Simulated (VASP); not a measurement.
# InSb (Imm2) in VASP: single point with PBE

Aim: the single point of InSb with PBE.

Everything below comes from runs of VASP 6.6.1. Logs are shortened: lines on timing, memory, paths and dates and some standing lists are left out, and cuts for length are marked.

## Step 1: The cell of the first run

It takes space group Imm2 (No. 44, orthorhombic). Conventional cell: a = 4.536 Å, b = 4.582 Å, c = 6.480 Å, α = 90.00°, β = 90.00°, γ = 90.00°. Within 3.7 Å of In (site symmetry mm2) lie 4 Sb at 2.79 to 2.81 Å. Sb (site symmetry mm2) has 4 In at 2.79 to 2.81 Å within 3.7 Å.

## Step 2: Single point, PBE

Input file INCAR:

```
ALGO = Normal ; EDIFF = 1E-6
ENCUT = 520 ; GGA = PE
ISIF = 2 ; ISMEAR = 0
LASPH = T ; LCHARG = F
LREAL = F ; LWAVE = F
NBANDS = 26 ; NELM = 100
PREC = Accurate ; SIGMA = 0.01
```

Input file KPOINTS:

```
k-points
0
Gamma
  6 4 6
```

Input file POSCAR:

```
InSb
1.0
    4.5820519421      0.0000000000      0.0000000000
    0.0000000000      6.4800000000      0.0000000000
    0.0000000000      0.0000000000      4.5362314227
In Sb
2 2
Direct
    0.0000000000      0.0000000000      0.0000000000
    0.5000000000      0.5000000000      0.5000000000
    0.5000000000      0.2500000000      0.0000000000
    0.0000000000      0.7500000000      0.5000000000
```

Potentials or basis: VASP PAW PBE potentials, release 64 (In_d, Sb).

Run with:

```console
$ cat potpaw_PBE.64/In_d/POTCAR potpaw_PBE.64/Sb/POTCAR > POTCAR
$ mpirun -np 1 vasp_std > vasp.out
```

OUTCAR:

```text
EDIFF = 1E-6
   ENCUT = 520
   GGA = PE
   ISIF = 2
   ISMEAR = 0
   LASPH = T
   LREAL = F
   NELM = 100
   PREC = Accurate

 ion  position               nearest neighbor table
   1  0.000  0.000  0.000-   4 2.79   4 2.79   3 2.81   3 2.81
   2  0.500  0.500  0.500-   3 2.79   3 2.79   4 2.81   4 2.81
   3  0.500  0.250  0.000-   2 2.79   2 2.79   1 2.81   1 2.81
   4  0.000  0.750  0.500-   1 2.79   1 2.79   2 2.81   2 2.81

  LATTYP: Found a simple orthorhombic cell.
 ALAT       =     4.5362314227
 B/A-ratio  =     1.0101010101
 C/A-ratio  =     1.4284985478

  Lattice vectors:

 A1 = (   0.0000000000,   0.0000000000,   4.5362314227)
 A2 = (   4.5820519421,   0.0000000000,   0.0000000000)
 A3 = (   0.0000000000,   6.4800000000,   0.0000000000)

Analysis of symmetry for initial positions (statically):
=====================================================================
 Subroutine PRICEL returns following result:

  LATTYP: Found a body centered orthorhombic cell.
 ALAT       =     4.5362314227
 B/A-ratio  =     1.0101010101
 C/A-ratio  =     1.4284985478

  Lattice vectors:

 A1 = (  -2.2910259710,  -3.2400000000,  -2.2681157114)
 A2 = (   2.2910259710,  -3.2400000000,   2.2681157114)
 A3 = (  -2.2910259710,   3.2400000000,   2.2681157113)

   2 primitive cells build up your supercell.

 Routine SETGRP: Setting up the symmetry group for a
 simple orthorhombic supercell.

 Subroutine GETGRP returns: Found  4 space group operations
 (whereof  4 operations were pure point group operations)
 out of a pool of  8 trial point group operations.

The static configuration has the point symmetry C_2v.

Analysis of symmetry for dynamics (positions and initial velocities):
=====================================================================
 Subroutine PRICEL returns following result:

  LATTYP: Found a body centered orthorhombic cell.
 ALAT       =     4.5362314227
 B/A-ratio  =     1.0101010101
 C/A-ratio  =     1.4284985478

  Lattice vectors:

 A1 = (  -2.2910259710,  -3.2400000000,  -2.2681157114)
 A2 = (   2.2910259710,  -3.2400000000,   2.2681157114)
 A3 = (  -2.2910259710,   3.2400000000,   2.2681157113)

   2 primitive cells build up your supercell.

 Routine SETGRP: Setting up the symmetry group for a
 simple orthorhombic supercell.

 Subroutine GETGRP returns: Found  4 space group operations
 (whereof  4 operations were pure point group operations)
 out of a pool of  8 trial point group operations.

The dynamic configuration has the point symmetry C_2v.

 Subroutine INISYM returns: Found  4 space group operations
 (whereof  4 operations are pure point group operations),
 and found     2 'primitive' translations

----------------------------------------------------------------------------------------

                                     Primitive cell

  volume of cell :      67.3442

  direct lattice vectors                    reciprocal lattice vectors
    -2.291025971 -3.240000000 -2.268115711    -0.218242834 -0.154320988  0.000000000
     2.291025971 -3.240000000  2.268115711    -0.000000000 -0.154320988  0.220447307
    -2.291025971  3.240000000  2.268115711    -0.218242834  0.000000000  0.220447307

  length of vectors
     4.570639876  4.570639876  4.570639876     0.267291791  0.269094746  0.310204690

  position of ions in fractional coordinates (direct lattice)
     0.000000000  0.000000000  0.000000000
     0.250000000  0.750000000  0.500000000

  ion indices of the primitive-cell ions
   primitive index   ion index
                 1           1
                 2           3

----------------------------------------------------------------------------------------

 KPOINTS: k-points

Automatic generation of k-mesh.
 Grid dimensions read from file:
 generate k-points for:    6    4    6

 Generating k-lattice:

  Cartesian coordinates                     Fractional coordinates (reciprocal lattice)
     0.036373806  0.000000000  0.000000000     0.166666667  0.000000000  0.000000000
     0.000000000  0.038580247  0.000000000     0.000000000  0.250000000  0.000000000
     0.000000000  0.000000000  0.036741218     0.000000000  0.000000000  0.166666667

  Length of vectors
     0.036373806  0.038580247  0.036741218

  Shift w.r.t. Gamma in fractional coordinates (k-lattice)
     0.000000000  0.000000000  0.000000000

 Subroutine IBZKPT returns following result:
 ===========================================

 Found     48 irreducible k-points:

 Following reciprocal coordinates:
            Coordinates               Weight
  0.000000  0.000000  0.000000      1.000000
  0.166667  0.000000  0.000000      2.000000
  0.333333  0.000000  0.000000      2.000000
  0.500000  0.000000  0.000000      1.000000
  0.000000  0.250000  0.000000      2.000000
  0.166667  0.250000  0.000000      4.000000
[... 16 lines left out ...]
  0.333333  0.500000  0.166667      4.000000
  0.500000  0.500000  0.166667      2.000000
 [... further k-points ...]
   k-points           NKPTS =     48   k-points in BZ     NKDIM =     48   number of bands    NBANDS=     26
   number of dos      NEDOS =    301   number of ions     NIONS =      4
   total plane-waves  NPLWV =  62208
   dimension x,y,z NGX =    36 NGY =   48 NGZ =   36
   dimension x,y,z NGXF=    72 NGYF=   96 NGZF=   72
   ions per type =               2   2
   NGX,Y,Z   is equivalent  to a cutoff of  13.06, 12.31, 13.19 a.u.
   NGXF,Y,Z  is equivalent  to a cutoff of  26.12, 24.63, 26.39 a.u.
 SYSTEM =  unknown system
   PREC   = accura    normal or accurate (medium, high low for compatibility)
   ISTART =      0    job   : 0-new  1-cont  2-samecut
   ICHARG =      2    charge: 1-file 2-atom 10-const
   ISPIN  =      1    spin polarized calculation?
   LNONCOLLINEAR =      F non collinear calculations
   LSORBIT =      F    spin-orbit coupling
   LASPH  =      T    aspherical Exc in radial PAW
   ENCUT  =  520.0 eV  38.22 Ry    6.18 a.u.   8.52 12.05  8.43*2*pi/ulx,y,z
   NELM   =    100;   NELMIN=  2; NELMDL= -5     # of ELM steps
   EDIFF  = 0.1E-05   stopping-criterion for ELM
   LREAL  =      F    real-space projection
   EDIFFG = 0.1E-04   stopping-criterion for IOM
   NSW    =      0    number of steps for IOM
   IBRION =     -1    ionic relax: 0-MD 1-quasi-New 2-CG
   NFREE  =      0    steps in history (QN), initial steepest desc. (CG)
   ISIF   =      2    stress and relaxation
   ISYM   =      2    0-nonsym 1-usesym 2-fastsym
   POTIM  = 0.5000    time-step for ionic-motion
   TEBEG  =    0.0;   TEEND  =   0.0 temperature during run
   PSTRESS=    0.0 pullay stress
   NELECT =      36.0000    total number of electrons
   NUPDOWN=      -1.0000    fix difference up-down
   EMIN   =  10.00;   EMAX   =-10.00  energy-range for DOS
   EFERMI =   0.00;   METHOD = LEGACY
   ISMEAR =     0;   SIGMA  =   0.01  broadening in eV -4-tet -1-fermi 0-gaus
   EFERMI_NEDOS =   21; number of points for ismear=-14 and -15
   IALGO  =     38    algorithm
   IMIX   =      4    mixing-type and parameters
     AMIX     =   0.40;   BMIX     =  1.00
     AMIX_MAG =   1.60;   BMIX_MAG =  1.00
  volume/ion in A,a.u.               =      33.67       227.23
  Fermi-wavevector in a.u.,A,eV,Ry     =   1.054546  1.992803 15.130598  1.112068
  Thomas-Fermi vector in A             =   2.189710
   LORBIT       =      0    0 simple, 1 ext, 2 COOP (PROOUT), +10 PAW based schemes
   GGA     = PE    functional components
   LHFCALC =     F    Hartree Fock is set to
   AEXX    =    0.0000 exact exchange contribution
   IVDW    =     0    specifies the selected vdW correction
   LEPSILON=     F    determine dielectric tensor
   LRPA    =     F    only Hartree local field effects (RPA)
 non-spin polarized calculation
 Gauss-broadening in eV      SIGMA  =   0.01
  energy-cutoff  :      520.00
  volume of cell :      134.69
 maximum number of plane-waves:      3650
 NGX is ok and might be reduce to    36
   NGX = 17   NGY = 25   NGZ = 17

 number of electron      36.0000003 magnetization

 Free energy of the ion-electron system (eV)
  ---------------------------------------------------
  ext. energy  EPLUGINS =         0.00000000
  ---------------------------------------------------
  free energy    TOTEN  =       -13.76771947 eV

  energy without entropy =      -13.76769751  energy(sigma->0) =      -13.76770849

 E-fermi :   5.2184     XC(G=0):  -8.7260

 val. band max:        5.2070838239   @ k =   0.0000   0.0000   0.0000
 cond. band min:       5.2297527790   @ k =   0.0000   0.0000   0.0000
 fundamental gap:      0.0226689551
 Fermi energy:         5.2184436062

 k-point     1 :       0.0000    0.0000    0.0000
  band No.  band energies     occupation
      1      -9.5007      2.00000
      2      -9.4209      2.00000
      3      -9.4185      2.00000
      4      -9.4158      2.00000
      5      -9.3759      2.00000
      6      -9.3696      2.00000
[... 18 lines left out ...]
     25      10.9503      0.00000
     26      13.4238      0.00000

 k-point     2 :       0.1667    0.0000    0.0000
  band No.  band energies     occupation
      1      -9.4947      2.00000
      2      -9.4252      2.00000
      3      -9.4177      2.00000
      4      -9.4131      2.00000
      5      -9.3787      2.00000
      6      -9.3758      2.00000
[... 18 lines left out ...]
     25      11.8289      0.00000
     26      12.2106      0.00000

 k-point     3 :       0.3333    0.0000    0.0000
  band No.  band energies     occupation
      1      -9.4816      2.00000
      2      -9.4459      2.00000
      3      -9.4092      2.00000
      4      -9.4028      2.00000
      5      -9.3866      2.00000
      6      -9.3865      2.00000
[... 18 lines left out ...]
     25      10.9908      0.00000
     26      11.1771      0.00000

 k-point     4 :       0.5000    0.0000    0.0000
  band No.  band energies     occupation
      1      -9.4659      2.00000
      2      -9.4659      2.00000
      3      -9.3978      2.00000
      4      -9.3978      2.00000
      5      -9.3946      2.00000
      6      -9.3946      2.00000
[... 18 lines left out ...]
     25      10.0145      0.00000
     26      10.0145      0.00000

 k-point     5 :       0.0000    0.2500    0.0000
  band No.  band energies     occupation
      1      -9.4897      2.00000
      2      -9.4319      2.00000
      3      -9.4145      2.00000
      4      -9.4092      2.00000
      5      -9.3827      2.00000
      6      -9.3766      2.00000
[... 18 lines left out ...]
     25      11.6562      0.00000
     26      12.0338      0.00000

 k-point     6 :       0.1667    0.2500    0.0000
  band No.  band energies     occupation
      1      -9.4851      2.00000
      2      -9.4348      2.00000
      3      -9.4125      2.00000
      4      -9.4097      2.00000
      5      -9.3851      2.00000
      6      -9.3819      2.00000
[... 427 lines left out ...]
 k-point    21 :       0.0000    0.5000    0.1667
  band No.  band energies     occupation
      1      -9.4617      2.00000
      2      -9.4617      2.00000
      3      -9.4008      2.00000
      4      -9.4008      2.00000
      5      -9.3938      2.00000
      6      -9.3938      2.00000
[... 18 lines left out ...]
     25      10.1159      0.00000
     26      10.1159      0.00000

 k-point    22 :       0.1667    0.5000    0.1667
  band No.  band energies     occupation
      1      -9.4623      2.00000
      2      -9.4623      2.00000
      3      -9.4001      2.00000
      4      -9.4001      2.00000
      5      -9.3949      2.00000
      6      -9.3949      2.00000
[... 18 lines left out ...]
     25      10.1664      0.00000
     26      10.1664      0.00000

 k-point    23 :       0.3333    0.5000    0.1667
  band No.  band energies     occupation
      1      -9.4669      2.00000
      2      -9.4669      2.00000
      3      -9.3978      2.00000
      4      -9.3978      2.00000
      5      -9.3952      2.00000
      6      -9.3952      2.00000
[... 18 lines left out ...]
     25      10.9478      0.00000
     26      10.9478      0.00000

 k-point    24 :       0.5000    0.5000    0.1667
  band No.  band energies     occupation
      1      -9.4706      2.00000
      2      -9.4706      2.00000
      3      -9.3977      2.00000
      4      -9.3977      2.00000
      5      -9.3934      2.00000
      6      -9.3934      2.00000
[... 18 lines left out ...]
     25      11.6835      0.00000
     26      11.6835      0.00000

 [... further k-points ...]
[... 5 lines left out ...]
  --------------------------------------------------------------------------------------
  -------------------------------------------------------------------------------------
  Total        2.7137820      2.9530338      3.5813700      0.0000000      0.0000000      0.0000000
  in kB       32.2816207     35.1276252     42.6019572      0.0000000      0.0000000      0.0000000
  external PRESSURE =      36.6704010 kB  Pullay stress =       0.0000000 kB

 VOLUME and BASIS-vectors are now :
 -----------------------------------------------------------------------------
  energy-cutoff  :      520.00
  volume of cell :      134.69
      direct lattice vectors                 reciprocal lattice vectors
     4.582051942  0.000000000  0.000000000     0.218242834  0.000000000  0.000000000
     0.000000000  6.480000000  0.000000000     0.000000000  0.154320988  0.000000000
     0.000000000  0.000000000  4.536231423     0.000000000  0.000000000  0.220447307

 POSITION                                       TOTAL-FORCE (eV/Angst)
 -----------------------------------------------------------------------------------
      0.00000      0.00000      0.00000         0.000000      0.103291     -0.000000
      2.29103      3.24000      2.26812        -0.000000      0.103291      0.000000
      2.29103      1.62000      0.00000         0.000000     -0.103291      0.000000
      0.00000      4.86000      2.26812         0.000000     -0.103291     -0.000000
 -----------------------------------------------------------------------------------
    total drift:                                0.000000     -0.000305      0.000000

  FREE ENERGIE OF THE ION-ELECTRON SYSTEM (eV)
  ---------------------------------------------------
  free  energy   TOTEN  =       -13.7677194661 eV

  energy  without entropy=      -13.7676975149  energy(sigma->0) =      -13.76770849
```

Run time: 60 s. Hardware: 1 thread of Intel Xeon 6975P-C (Granite Rapids), shared host; peak memory 0.32 GiB.

What came out:

```
Free energy            : -13.7677 eV
Pressure               : 3.7 GPa
Largest force          : 0.103 eV/Å
Band gap on the k mesh : 0.02 eV
```

Forces on the atoms (eV/Å):
```
In   0.000  0.103  0.000
In   0.000  0.103  0.000
Sb   0.000 -0.103  0.000
Sb   0.000 -0.103  0.000
```

Caveat: the cell stands under pressure; spin-orbit coupling is left out, which moves the levels of the heavy elements.
